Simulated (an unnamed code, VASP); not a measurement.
**One calculation of CuF, two programs**

```xyz
4
Lattice="3.0778 0.0000 0.0000 -1.5389 2.6655 0.0000 0.0000 0.0000 4.9290" Properties=species:S:1:pos:R:3 pbc="T T T"
Cu    0.0000    1.7770    0.0000
Cu    1.5389    0.8885    2.4645
F     0.0000    1.7770    1.8834
F     1.5389    0.8885    4.3479
```

Alike in both runs: task relaxation of cell and atoms; functional PBE; k mesh 6 × 6 × 4; occupations gaussian, width 0.1 eV; no spin polarisation.

|  | VASP | unnamed code |
| --- | --- | --- |
| version | VASP 6.6.1 | unnamed code |
| potentials or method | VASP PAW PBE potentials, release 64 (Cu_sv_GW, F), cutoff 820 eV | scalar-relativistic, plane waves, PAW |
| valence electrons in the cell | 52 | 52 |

|  | VASP | unnamed code | unnamed code less VASP |
| --- | --- | --- | --- |
| gap on the k mesh at the Fermi level, each at its own relaxed structure (eV) | none | none | - |
| relaxed volume (Å³/atom) | 14.05 | 12.11 | -1.936 |
| relaxed length of the cell vector where the two differ most in proportion (Å) | 5.521 | 6.803 | +1.2823 |

A gap of «none» marks a metal or a gap that the smearing closes. One of these differences is far larger than is usual between the two programs; its cause wasn't traced.

The k mesh is coarse, so the values compare programs but aren't converged. Noted on VASP's run: the volume moved by over 15 %.

Time and hardware:

|  | VASP | unnamed code |
| --- | --- | --- |
| wall time | not given | 69 s |
| run on | 1 core | 1 thread |
| processor | AMD EPYC 9R45 (Zen 5) | Arm Neoverse V2 |
| launch command | `mpirun -np 1 vasp_std > vasp.out` | `dft run input.yaml --threads 1 --pin off --max-ram 2560MiB --backend cpu --events-out ev --progress --plain --runs-dir out` |

Each time is that of a single run on a shared host, so it is rough. The unnamed code's time covers its whole relaxation, of 23 steps. The unnamed code was a development build. These times show the scale of the cost.
